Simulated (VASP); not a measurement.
# CrSi8Mo3 (P4/mmm) in VASP: single point with PBEsol

Aim: the single point of CrSi8Mo3 with PBEsol.

Everything below comes from runs of VASP 6.6.1. Logs are shortened: lines on timing, memory, paths and dates and some standing lists are left out, and cuts for length are marked.

### 1 The cell of the first run

It takes space group P4/mmm (No. 123, tetragonal). Conventional cell: a = 4.510 Å, b = 4.510 Å, c = 7.797 Å, α = 90.00°, β = 90.00°, γ = 90.00°. Cr (site symmetry 4/mmm) has 10 Si at 2.57 to 2.58 Å and 4 Mo at 3.19 Å within 3.4 Å. Si (site symmetry 4mm) has 1 Cr at 2.57 Å and 9 Si at 2.61 to 3.19 Å and 4 Mo at 2.62 Å within 3.4 Å. Within 3.3 Å of Si (site symmetry 2mm) lie 9 Si at 2.52 to 3.19 Å and 2 Cr at 2.58 Å and 3 Mo at 2.58 to 2.64 Å. Si (site symmetry 4mm) has 9 Si at 2.59 to 3.19 Å and 5 Mo at 2.60 to 2.61 Å within 3.4 Å. Mo (site symmetry mmm) has 10 Si at 2.60 to 2.64 Å and 4 Mo at 3.19 Å within 3.4 Å. Within 3.4 Å of Mo (site symmetry 4/mmm) lie 10 Si at 2.58 to 2.61 Å and 4 Cr at 3.19 Å.

### 2 Single point, PBEsol

Contents of INCAR:

```
PREC     = Accurate       # precision mode
ENCUT    = 500            # plane-wave cutoff, eV
EDIFF    = 1E-6           # SCF threshold, eV
ISMEAR   = 0              # smearing method
SIGMA    = 0.1            # smearing width, eV
LREAL    = F              # projectors in reciprocal space
LASPH    = T              # aspherical terms in the spheres
NELM     = 120            # most SCF steps
ALGO     = Normal         # electronic algorithm
ISIF     = 2              # what is computed and relaxed
LWAVE    = F              # write WAVECAR
LCHARG   = F              # write CHGCAR
GGA      = PS             # functional
NBANDS   = 55             # bands
ISYM     = 0            
GGA_COMPAT= F
```

Contents of KPOINTS:

```
regular mesh
0
Gamma
  8 8 6
```

Contents of POSCAR:

```
CrSi8Mo3
1.0
    4.5096725365      0.0000000000      0.0000000000
    0.0000000000      4.5096725365      0.0000000000
    0.0000000000      0.0000000000      7.7968970202
Cr Si Mo
1 8 3
Direct
    0.0000000000      0.0000000000      0.0000000000
    0.0000000000      0.0000000000      0.6702970005
    0.0000000000      0.5000000000      0.1615475058
    0.5000000000      0.0000000000      0.1615475058
    0.5000000000      0.5000000000      0.6657772631
    0.0000000000      0.0000000000      0.3297029995
    0.0000000000      0.5000000000      0.8384524942
    0.5000000000      0.0000000000      0.8384524942
    0.5000000000      0.5000000000      0.3342227369
    0.0000000000      0.5000000000      0.5000000000
    0.5000000000      0.0000000000      0.5000000000
    0.5000000000      0.5000000000      0.0000000000
```

Potentials or basis: VASP PAW PBE potentials, release 64 (Cr_pv, Si, Mo_sv).

The run is started by

```console
cat potpaw_PBE.64/Cr_pv/POTCAR potpaw_PBE.64/Si/POTCAR potpaw_PBE.64/Mo_sv/POTCAR > POTCAR
mpirun -np 1 vasp_std > vasp.out
```

OUTCAR:

```text
PREC = Accurate
   ENCUT = 500
   EDIFF = 1E-6
   ISMEAR = 0
   LREAL = F
   LASPH = T
   NELM = 120
   ISIF = 2
   GGA = PS
   ISYM = 0

 ion  position               nearest neighbor table
   1  0.000  0.000  0.000-   2 2.57   6 2.57   4 2.58   3 2.58   7 2.58   8 2.58   3 2.58   7 2.58
                             4 2.58   8 2.58  12 3.19  12 3.19  12 3.19  12 3.19
   2  0.000  0.000  0.670-   1 2.57   7 2.61   8 2.61   7 2.61   8 2.61  10 2.62  10 2.62  11 2.62
                            11 2.62   6 2.66
   3  0.000  0.500  0.162-   7 2.52   1 2.58  12 2.58   1 2.58  12 2.58   6 2.61   6 2.61   9 2.63
                             9 2.63  10 2.64
   4  0.500  0.000  0.162-   8 2.52   1 2.58  12 2.58  12 2.58   1 2.58   6 2.61   6 2.61   9 2.63
                             9 2.63  11 2.64
   5  0.500  0.500  0.666-   9 2.59  10 2.60  11 2.60  11 2.60  10 2.60  12 2.61   8 2.63   7 2.63
                             7 2.63   8 2.63
   6  0.000  0.000  0.330-   1 2.57   3 2.61   4 2.61   3 2.61   4 2.61  10 2.62  10 2.62  11 2.62
                            11 2.62   2 2.66
   7  0.000  0.500  0.838-   3 2.52   1 2.58  12 2.58   1 2.58  12 2.58   2 2.61   2 2.61   5 2.63
                             5 2.63  10 2.64
   8  0.500  0.000  0.838-   4 2.52   1 2.58  12 2.58  12 2.58   1 2.58   2 2.61   2 2.61   5 2.63
                             5 2.63  11 2.64
   9  0.500  0.500  0.334-   5 2.59  10 2.60  11 2.60  11 2.60  10 2.60  12 2.61   4 2.63   3 2.63
                             3 2.63   4 2.63
  10  0.000  0.500  0.500-   5 2.60   9 2.60   5 2.60   9 2.60   2 2.62   6 2.62   6 2.62   2 2.62
                             7 2.64   3 2.64  11 3.19  11 3.19  11 3.19  11 3.19
  11  0.500  0.000  0.500-   5 2.60   9 2.60   5 2.60   9 2.60   6 2.62   2 2.62   2 2.62   6 2.62
                             8 2.64   4 2.64  10 3.19  10 3.19  10 3.19  10 3.19
  12  0.500  0.500  0.000-   3 2.58   4 2.58   7 2.58   8 2.58   4 2.58   8 2.58   3 2.58   7 2.58
                             5 2.61   9 2.61   1 3.19   1 3.19   1 3.19   1 3.19

IMPORTANT INFORMATION: All symmetrisations will be switched off!
NOSYMM: (Re-)initialisation of all symmetry stuff for point group C_1.

----------------------------------------------------------------------------------------

                                     Primitive cell

  volume of cell :     158.5666

  direct lattice vectors                    reciprocal lattice vectors
     4.509672537  0.000000000  0.000000000     0.221745591  0.000000000  0.000000000
     0.000000000  4.509672537  0.000000000     0.000000000  0.221745591  0.000000000
     0.000000000  0.000000000  7.796897020     0.000000000  0.000000000  0.128256151

  length of vectors
     4.509672537  4.509672537  7.796897020     0.221745591  0.221745591  0.128256151

  position of ions in fractional coordinates (direct lattice)
     0.000000000  0.000000000  0.000000000
     0.000000000  0.000000000  0.670297000
     0.000000000  0.500000000  0.161547506
     0.500000000  0.000000000  0.161547506
     0.500000000  0.500000000  0.665777263
     0.000000000  0.000000000  0.329703000
     0.000000000  0.500000000  0.838452494
     0.500000000  0.000000000  0.838452494
     0.500000000  0.500000000  0.334222737
     0.000000000  0.500000000  0.500000000
     0.500000000  0.000000000  0.500000000
     0.500000000  0.500000000  0.000000000

  ion indices of the primitive-cell ions
   primitive index   ion index
                 1           1
                 2           2
                 3           3
                 4           4
                 5           5
                 6           6
                 7           7
                 8           8
                 9           9
                10          10
                11          11
                12          12

----------------------------------------------------------------------------------------

 KPOINTS: regular mesh

Automatic generation of k-mesh.
 Grid dimensions read from file:
 generate k-points for:    8    8    6

 Generating k-lattice:

  Cartesian coordinates                     Fractional coordinates (reciprocal lattice)
     0.027718199  0.000000000  0.000000000     0.125000000  0.000000000  0.000000000
     0.000000000  0.027718199  0.000000000     0.000000000  0.125000000  0.000000000
     0.000000000  0.000000000  0.021376025     0.000000000  0.000000000  0.166666667

  Length of vectors
     0.027718199  0.027718199  0.021376025

  Shift w.r.t. Gamma in fractional coordinates (k-lattice)
     0.000000000  0.000000000  0.000000000

 Subroutine IBZKPT returns following result:
 ===========================================

 Found    196 irreducible k-points:

 Following reciprocal coordinates:
            Coordinates               Weight
  0.000000  0.000000  0.000000      1.000000
  0.125000  0.000000  0.000000      2.000000
  0.000000  0.125000  0.000000      2.000000
  0.250000  0.000000  0.000000      2.000000
  0.000000  0.250000  0.000000      2.000000
  0.375000  0.000000  0.000000      2.000000
[... 16 lines left out ...]
 -0.250000  0.250000  0.000000      2.000000
  0.375000  0.250000  0.000000      2.000000
 [... further k-points ...]
   k-points           NKPTS =    196   k-points in BZ     NKDIM =    196   number of bands    NBANDS=     55
   number of dos      NEDOS =    301   number of ions     NIONS =     12
   total plane-waves  NPLWV =  77760
   dimension x,y,z NGX =    36 NGY =   36 NGZ =   60
   dimension x,y,z NGXF=    72 NGYF=   72 NGZF=  120
   ions per type =               1   8   3
   NGX,Y,Z   is equivalent  to a cutoff of  13.27, 13.27, 12.79 a.u.
   NGXF,Y,Z  is equivalent  to a cutoff of  26.54, 26.54, 25.59 a.u.
 SYSTEM =  unknown system
   PREC   = accura    normal or accurate (medium, high low for compatibility)
   ISTART =      0    job   : 0-new  1-cont  2-samecut
   ICHARG =      2    charge: 1-file 2-atom 10-const
   ISPIN  =      1    spin polarized calculation?
   LNONCOLLINEAR =      F non collinear calculations
   LSORBIT =      F    spin-orbit coupling
   LASPH  =      T    aspherical Exc in radial PAW
   ENCUT  =  500.0 eV  36.75 Ry    6.06 a.u.   8.22  8.22 14.22*2*pi/ulx,y,z
   NELM   =    120;   NELMIN=  2; NELMDL= -5     # of ELM steps
   EDIFF  = 0.1E-05   stopping-criterion for ELM
   LREAL  =      F    real-space projection
   EDIFFG = 0.1E-04   stopping-criterion for IOM
   NSW    =      0    number of steps for IOM
   IBRION =     -1    ionic relax: 0-MD 1-quasi-New 2-CG
   NFREE  =      0    steps in history (QN), initial steepest desc. (CG)
   ISIF   =      2    stress and relaxation
   ISYM   =      0    0-nonsym 1-usesym 2-fastsym
   POTIM  = 0.5000    time-step for ionic-motion
   TEBEG  =    0.0;   TEEND  =   0.0 temperature during run
   PSTRESS=    0.0 pullay stress
   NELECT =      86.0000    total number of electrons
   NUPDOWN=      -1.0000    fix difference up-down
   EMIN   =  10.00;   EMAX   =-10.00  energy-range for DOS
   EFERMI =   0.00;   METHOD = LEGACY
   ISMEAR =     0;   SIGMA  =   0.10  broadening in eV -4-tet -1-fermi 0-gaus
   EFERMI_NEDOS =   21; number of points for ismear=-14 and -15
   IALGO  =     38    algorithm
   IMIX   =      4    mixing-type and parameters
     AMIX     =   0.40;   BMIX     =  1.00
     AMIX_MAG =   1.60;   BMIX_MAG =  1.00
  volume/ion in A,a.u.               =      13.21        89.17
  Fermi-wavevector in a.u.,A,eV,Ry     =   1.335069  2.522915 24.251150  1.782409
  Thomas-Fermi vector in A             =   2.463802
   LORBIT       =      0    0 simple, 1 ext, 2 COOP (PROOUT), +10 PAW based schemes
   GGA     = PS    functional components
   LHFCALC =     F    Hartree Fock is set to
   AEXX    =    0.0000 exact exchange contribution
   IVDW    =     0    specifies the selected vdW correction
   LEPSILON=     F    determine dielectric tensor
   LRPA    =     F    only Hartree local field effects (RPA)
 non-spin polarized calculation
 Gauss-broadening in eV      SIGMA  =   0.10
  energy-cutoff  :      500.00
  volume of cell :      158.57
 maximum number of plane-waves:      4064
 NGX is ok and might be reduce to    36
   NGX = 17   NGY = 17   NGZ = 29

 number of electron      86.0000015 magnetization

 Free energy of the ion-electron system (eV)
  ---------------------------------------------------
  ext. energy  EPLUGINS =         0.00000000
  ---------------------------------------------------
  free energy    TOTEN  =       -98.13071552 eV

  energy without entropy =      -98.12585777  energy(sigma->0) =      -98.12828664

 E-fermi :  11.8822     XC(G=0): -12.4554

 val. band max:       11.8658697118   @ k =   0.3750   0.0000   0.0000
 cond. band min:      11.9061162595   @ k =   0.0000  -0.1250   0.3333
 fundamental gap:      0.0402465477
 Fermi energy:        11.8821642762

 k-point     1 :       0.0000    0.0000    0.0000
  band No.  band energies     occupation
      1     -48.7052      2.00000
      2     -48.6913      2.00000
      3     -48.6671      2.00000
      4     -30.9413      2.00000
      5     -30.9413      2.00000
      6     -30.8298      2.00000
[... 47 lines left out ...]
     54      15.2792      0.00000
     55      15.3801      0.00000

 k-point     2 :       0.1250    0.0000    0.0000
  band No.  band energies     occupation
      1     -48.7037      2.00000
      2     -48.6913      2.00000
      3     -48.6686      2.00000
      4     -30.9414      2.00000
      5     -30.9412      2.00000
      6     -30.8297      2.00000
[... 47 lines left out ...]
     54      15.2691      0.00000
     55      15.4163      0.00000

 k-point     3 :       0.0000    0.1250    0.0000
  band No.  band energies     occupation
      1     -48.7037      2.00000
      2     -48.6913      2.00000
      3     -48.6686      2.00000
      4     -30.9414      2.00000
      5     -30.9412      2.00000
      6     -30.8297      2.00000
[... 1152 lines left out ...]
 k-point    23 :      -0.2500    0.2500    0.0000
  band No.  band energies     occupation
      1     -48.6956      2.00000
      2     -48.6911      2.00000
      3     -48.6765      2.00000
      4     -30.9419      2.00000
      5     -30.9416      2.00000
      6     -30.8296      2.00000
[... 47 lines left out ...]
     54      15.3210      0.00000
     55      15.8529      0.00000

 k-point    24 :       0.3750    0.2500    0.0000
  band No.  band energies     occupation
      1     -48.6912      2.00000
      2     -48.6910      2.00000
      3     -48.6808      2.00000
      4     -30.9422      2.00000
      5     -30.9418      2.00000
      6     -30.8295      2.00000
[... 47 lines left out ...]
     54      15.3021      0.00000
     55      15.4832      0.00000

 [... further k-points ...]

------------------------ aborting loop because EDIFF is reached ----------------------------------------

  FORCE on cell =-STRESS in cart. coord.  units (eV):
  Direction    XX          YY          ZZ          XY          YZ          ZX
  --------------------------------------------------------------------------------------
  -------------------------------------------------------------------------------------
  Total       -4.5027987     -4.5031335     -4.5398404     -0.0000134     -0.0000081      0.0000123
  in kB      -45.4968472    -45.5002295    -45.8711208     -0.0001349     -0.0000818      0.0001242
  external PRESSURE =     -45.6227325 kB  Pullay stress =       0.0000000 kB

 VOLUME and BASIS-vectors are now :
 -----------------------------------------------------------------------------
  energy-cutoff  :      500.00
  volume of cell :      158.57
      direct lattice vectors                 reciprocal lattice vectors
     4.509672537  0.000000000  0.000000000     0.221745591  0.000000000  0.000000000
     0.000000000  4.509672537  0.000000000     0.000000000  0.221745591  0.000000000
     0.000000000  0.000000000  7.796897020     0.000000000  0.000000000  0.128256151

 POSITION                                       TOTAL-FORCE (eV/Angst)
 -----------------------------------------------------------------------------------
      0.00000      0.00000      0.00000         0.000001     -0.000001     -0.000002
      0.00000      0.00000      5.22624        -0.000000      0.000000     -0.042540
      0.00000      2.25484      1.25957         0.000000     -0.000000     -0.040129
      2.25484      0.00000      1.25957        -0.000000      0.000001     -0.039966
      2.25484      2.25484      5.19100         0.000000      0.000001     -0.043435
      0.00000      0.00000      2.57066         0.000001      0.000001      0.042540
      0.00000      2.25484      6.53733        -0.000000      0.000000      0.040129
      2.25484      0.00000      6.53733         0.000000      0.000001      0.039966
      2.25484      2.25484      2.60590        -0.000000      0.000001      0.043435
      0.00000      2.25484      3.89845         0.000000     -0.000001      0.000001
      2.25484      0.00000      3.89845        -0.000001      0.000000      0.000004
      2.25484      2.25484      0.00000        -0.000000     -0.000002     -0.000001
 -----------------------------------------------------------------------------------
    total drift:                               -0.000000     -0.000006      0.000000

  FREE ENERGIE OF THE ION-ELECTRON SYSTEM (eV)
  ---------------------------------------------------
  free  energy   TOTEN  =       -98.1307155187 eV

  energy  without entropy=      -98.1258577700  energy(sigma->0) =      -98.12828664
```

Wall time 53 min (1 thread of Intel Xeon 8259CL, shared host); peak memory 1.2 GiB.

Results:

```
Free energy            : -98.1307 eV
Pressure               : -4.6 GPa
Largest force          : 0.043 eV/Å
Band gap on the k mesh : zero (bands 43 and 44 overlap by 0.79 eV)
```

Forces on the atoms (eV/Å):
```
Cr   0.000  0.000  0.000
Si   0.000  0.000 -0.043
Si   0.000  0.000 -0.040
Si   0.000  0.000 -0.040
Si   0.000  0.000 -0.043
Si   0.000  0.000  0.043
Si   0.000  0.000  0.040
Si   0.000  0.000  0.040
Si   0.000  0.000  0.043
Mo   0.000  0.000  0.000
Mo   0.000  0.000  0.000
Mo   0.000  0.000  0.000
```

Caveat: the cell stands under tension; the PAW data sets were made with another functional, which shifts forces and pressure a little; the run has no spin polarisation.

The gap in the log of VASP goes by the Fermi energy; the results here count the filled bands.